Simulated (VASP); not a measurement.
# Ag3Os (Im-3m) in VASP: further runs, part 2 of 2

VASP 6.6.1.

### 3 Single point, PBE

This run uses another cell than the first one, of 19.68 Å³/atom.

File INCAR:

```
ALGO     = Normal         # electronic algorithm
EDIFF    = 1E-6           # SCF threshold, eV
ENCUT    = 600            # plane-wave cutoff, eV
GGA      = PE             # functional
GGA_COMPAT= False        
ISIF     = 2              # what is computed and relaxed
ISMEAR   = 0              # smearing method
LASPH    = True           # aspherical terms in the spheres
LCHARG   = True           # write CHGCAR
LELF     = True           # ELF
LREAL    = False          # projectors in reciprocal space
LVHAR    = True         
LWAVE    = False          # write WAVECAR
NBANDS   = 28             # bands
NELM     = 120            # most SCF steps
PREC     = Accurate       # precision mode
SIGMA    = 0.2            # smearing width, eV
```

File KPOINTS:

```
k-points
0
Gamma
  5 5 5
```

File POSCAR:

```
Ag3Os
1.0
   -2.7000017208      2.7000017208      2.7000017208
    2.7000017208     -2.7000017208      2.7000017208
    2.7000017208      2.7000017208     -2.7000017208
Ag Os
3 1
Direct
    0.0000000000      0.5000000000      0.5000000000
    0.5000000000      0.0000000000      0.5000000000
    0.5000000000      0.5000000000      0.0000000000
    0.0000000000      0.0000000000      0.0000000000
```

Potentials or basis: VASP PAW PBE potentials, release 64 (Ag, Os).

The run is started by

```bash
$ cat potpaw_PBE.64/Ag/POTCAR potpaw_PBE.64/Os/POTCAR > POTCAR
$ mpirun -np 1 vasp_std > vasp.out
```

OUTCAR:

```text
EDIFF = 1E-6
   ENCUT = 600
   GGA = PE
   ISIF = 2
   ISMEAR = 0
   LASPH = True
   LREAL = False
   NELM = 120
   PREC = Accurate

 ion  position               nearest neighbor table
   1  0.000  0.500  0.500-   2 2.70   3 2.70   4 2.70   4 2.70   3 2.70   2 2.70
   2  0.500  0.000  0.500-   1 2.70   3 2.70   4 2.70   3 2.70   4 2.70   1 2.70
   3  0.500  0.500  0.000-   1 2.70   2 2.70   4 2.70   2 2.70   1 2.70   4 2.70
   4  0.000  0.000  0.000-   1 2.70   2 2.70   3 2.70   1 2.70   2 2.70   3 2.70

  LATTYP: Found a body centered cubic cell.
 ALAT       =     5.4000034416

  Lattice vectors:

 A1 = (  -2.7000017208,   2.7000017208,   2.7000017208)
 A2 = (   2.7000017208,  -2.7000017208,   2.7000017208)
 A3 = (   2.7000017208,   2.7000017208,  -2.7000017208)

Analysis of symmetry for initial positions (statically):
=====================================================================
 Subroutine PRICEL returns:
 Original cell was already a primitive cell.

 Routine SETGRP: Setting up the symmetry group for a
 body centered cubic supercell.

 Subroutine GETGRP returns: Found 48 space group operations
 (whereof 48 operations were pure point group operations)
 out of a pool of 48 trial point group operations.

The static configuration has the point symmetry O_h .

Analysis of symmetry for dynamics (positions and initial velocities):
=====================================================================
 Subroutine PRICEL returns:
 Original cell was already a primitive cell.

 Routine SETGRP: Setting up the symmetry group for a
 body centered cubic supercell.

 Subroutine GETGRP returns: Found 48 space group operations
 (whereof 48 operations were pure point group operations)
 out of a pool of 48 trial point group operations.

The dynamic configuration has the point symmetry O_h .

 Subroutine INISYM returns: Found 48 space group operations
 (whereof 48 operations are pure point group operations),
 and found     1 'primitive' translations

----------------------------------------------------------------------------------------

                                     Primitive cell

  volume of cell :      78.7322

  direct lattice vectors                    reciprocal lattice vectors
    -2.700001721  2.700001721  2.700001721     0.000000000  0.185185067  0.185185067
     2.700001721 -2.700001721  2.700001721     0.185185067  0.000000000  0.185185067
     2.700001721  2.700001721 -2.700001721     0.185185067  0.185185067  0.000000000

  length of vectors
     4.676540161  4.676540161  4.676540161     0.261891234  0.261891234  0.261891234

  position of ions in fractional coordinates (direct lattice)
     0.000000000  0.500000000  0.500000000
     0.500000000  0.000000000  0.500000000
     0.500000000  0.500000000  0.000000000
     0.000000000  0.000000000  0.000000000

  ion indices of the primitive-cell ions
   primitive index   ion index
                 1           1
                 2           2
                 3           3
                 4           4

----------------------------------------------------------------------------------------

 KPOINTS: k-points

Automatic generation of k-mesh.
 Grid dimensions read from file:
 generate k-points for:    5    5    5

 Generating k-lattice:

  Cartesian coordinates                     Fractional coordinates (reciprocal lattice)
     0.000000000  0.037037013  0.037037013     0.200000000  0.000000000  0.000000000
     0.037037013  0.000000000  0.037037013     0.000000000  0.200000000  0.000000000
     0.037037013  0.037037013  0.000000000     0.000000000  0.000000000  0.200000000

  Length of vectors
     0.052378247  0.052378247  0.052378247

  Shift w.r.t. Gamma in fractional coordinates (k-lattice)
     0.000000000  0.000000000  0.000000000

 Subroutine IBZKPT returns following result:
 ===========================================

 Found     10 irreducible k-points:

 Following reciprocal coordinates:
            Coordinates               Weight
  0.000000  0.000000  0.000000      1.000000
  0.200000  0.000000  0.000000     12.000000
  0.400000  0.000000  0.000000     12.000000
  0.200000  0.200000  0.000000     24.000000
  0.400000  0.200000  0.000000     24.000000
  0.200000  0.200000  0.200000      8.000000
 -0.200000  0.200000  0.200000      6.000000
 -0.400000  0.400000  0.200000     24.000000
 -0.400000 -0.400000  0.200000      8.000000
 -0.400000  0.400000  0.400000      6.000000
   k-points           NKPTS =     10   k-points in BZ     NKDIM =     10   number of bands    NBANDS=     28
   number of dos      NEDOS =    301   number of ions     NIONS =      4
   total plane-waves  NPLWV =  64000
   dimension x,y,z NGX =    40 NGY =   40 NGZ =   40
   dimension x,y,z NGXF=    80 NGYF=   80 NGZF=   80
   ions per type =               3   1
   NGX,Y,Z   is equivalent  to a cutoff of  14.22, 14.22, 14.22 a.u.
   NGXF,Y,Z  is equivalent  to a cutoff of  28.44, 28.44, 28.44 a.u.
 SYSTEM =  unknown system
   PREC   = accura    normal or accurate (medium, high low for compatibility)
   ISTART =      0    job   : 0-new  1-cont  2-samecut
   ICHARG =      2    charge: 1-file 2-atom 10-const
   ISPIN  =      1    spin polarized calculation?
   LNONCOLLINEAR =      F non collinear calculations
   LSORBIT =      F    spin-orbit coupling
   LASPH  =      T    aspherical Exc in radial PAW
   ENCUT  =  600.0 eV  44.10 Ry    6.64 a.u.   9.34  9.34  9.34*2*pi/ulx,y,z
   NELM   =    120;   NELMIN=  2; NELMDL= -5     # of ELM steps
   EDIFF  = 0.1E-05   stopping-criterion for ELM
   LREAL  =      F    real-space projection
   EDIFFG = 0.1E-04   stopping-criterion for IOM
   NSW    =      0    number of steps for IOM
   IBRION =     -1    ionic relax: 0-MD 1-quasi-New 2-CG
   NFREE  =      0    steps in history (QN), initial steepest desc. (CG)
   ISIF   =      2    stress and relaxation
   ISYM   =      2    0-nonsym 1-usesym 2-fastsym
   POTIM  = 0.5000    time-step for ionic-motion
   TEBEG  =    0.0;   TEEND  =   0.0 temperature during run
   PSTRESS=    0.0 pullay stress
   NELECT =      41.0000    total number of electrons
   NUPDOWN=      -1.0000    fix difference up-down
   EMIN   =  10.00;   EMAX   =-10.00  energy-range for DOS
   EFERMI =   0.00;   METHOD = LEGACY
   ISMEAR =     0;   SIGMA  =   0.20  broadening in eV -4-tet -1-fermi 0-gaus
   EFERMI_NEDOS =   21; number of points for ismear=-14 and -15
   IALGO  =     38    algorithm
   IMIX   =      4    mixing-type and parameters
     AMIX     =   0.40;   BMIX     =  1.00
     AMIX_MAG =   1.60;   BMIX_MAG =  1.00
  volume/ion in A,a.u.               =      19.68       132.83
  Fermi-wavevector in a.u.,A,eV,Ry     =   1.317100  2.488958 23.602739  1.734752
  Thomas-Fermi vector in A             =   2.447165
   LORBIT       =      0    0 simple, 1 ext, 2 COOP (PROOUT), +10 PAW based schemes
   GGA     = PE    functional components
   LHFCALC =     F    Hartree Fock is set to
   AEXX    =    0.0000 exact exchange contribution
   IVDW    =     0    specifies the selected vdW correction
   LEPSILON=     F    determine dielectric tensor
   LRPA    =     F    only Hartree local field effects (RPA)
 non-spin polarized calculation
 Gauss-broadening in eV      SIGMA  =   0.20
  energy-cutoff  :      600.00
  volume of cell :       78.73
 maximum number of plane-waves:      2659
 NGX is ok and might be reduce to    40

 number of electron      40.9999997 magnetization

 Free energy of the ion-electron system (eV)
  ---------------------------------------------------
  ext. energy  EPLUGINS =         0.00000000
  ---------------------------------------------------
  free energy    TOTEN  =       -14.02848021 eV

  energy without entropy =      -13.87653066  energy(sigma->0) =      -13.95250543

 E-fermi :   5.8066     XC(G=0): -11.4758

 val. band max:        5.7996690712   @ k =   0.4000   0.2000   0.0000
 cond. band min:       5.8342369491   @ k =   0.2000   0.0000   0.0000
 fundamental gap:      0.0345678778
 Fermi energy:         5.8066206894

 k-point     1 :       0.0000    0.0000    0.0000
  band No.  band energies     occupation
      1      -0.8987      2.00000
      2       0.2423      2.00000
      3       0.2423      2.00000
      4       0.2426      2.00000
      5       0.2426      2.00000
      6       0.2426      2.00000
[... 299 lines left out ...]
     27      14.5259      0.00000
     28      14.5259      0.00000

------------------------ aborting loop because EDIFF is reached ----------------------------------------

  FORCE on cell =-STRESS in cart. coord.  units (eV):
  Direction    XX          YY          ZZ          XY          YZ          ZX
  --------------------------------------------------------------------------------------
  -------------------------------------------------------------------------------------
  Total       -0.0823108     -0.0823108     -0.0823108      0.0000000      0.0000000     -0.0000000
  in kB       -1.6750016     -1.6750016     -1.6750016      0.0000000      0.0000000     -0.0000000
  external PRESSURE =      -1.6750016 kB  Pullay stress =       0.0000000 kB

 VOLUME and BASIS-vectors are now :
 -----------------------------------------------------------------------------
  energy-cutoff  :      600.00
  volume of cell :       78.73
      direct lattice vectors                 reciprocal lattice vectors
    -2.700001721  2.700001721  2.700001721     0.000000000  0.185185067  0.185185067
     2.700001721 -2.700001721  2.700001721     0.185185067  0.000000000  0.185185067
     2.700001721  2.700001721 -2.700001721     0.185185067  0.185185067  0.000000000

 POSITION                                       TOTAL-FORCE (eV/Angst)
 -----------------------------------------------------------------------------------
      2.70000      0.00000      0.00000         0.000000      0.000000     -0.000000
      0.00000      2.70000      0.00000         0.000000      0.000000     -0.000000
      0.00000      0.00000      2.70000        -0.000000     -0.000000      0.000000
      0.00000      0.00000      0.00000        -0.000000      0.000000     -0.000000
 -----------------------------------------------------------------------------------
    total drift:                               -0.000000     -0.000000      0.000000

  FREE ENERGIE OF THE ION-ELECTRON SYSTEM (eV)
  ---------------------------------------------------
  free  energy   TOTEN  =       -14.0284802054 eV

  energy  without entropy=      -13.8765306609  energy(sigma->0) =      -13.95250543
```

Wall time 30 s (1 thread of Intel Xeon 8481C, shared host); peak memory 0.24 GiB.

Results:

| Property | Result |
| --- | --- |
| Free energy | -14.0285 eV |
| Pressure | -0.2 GPa |
| Band gap on the k mesh | zero (an odd number of electrons rules out a gap without spin polarisation) |

Levels at points of the mesh, in eV from the Fermi level:
| k point | band 18 | band 19 | band 20 | band 21 | band 22 | band 23 |
| --- | --- | --- | --- | --- | --- | --- |
| (0.00, 0.00, 0.00) | 0.16 | 0.16 | 0.75 | 0.75 | 4.16 | 4.16 |

Caveat: spin-orbit coupling is left out, which moves the levels of the heavy elements.

The gap in the log of VASP goes by the Fermi energy; the results here count the filled bands.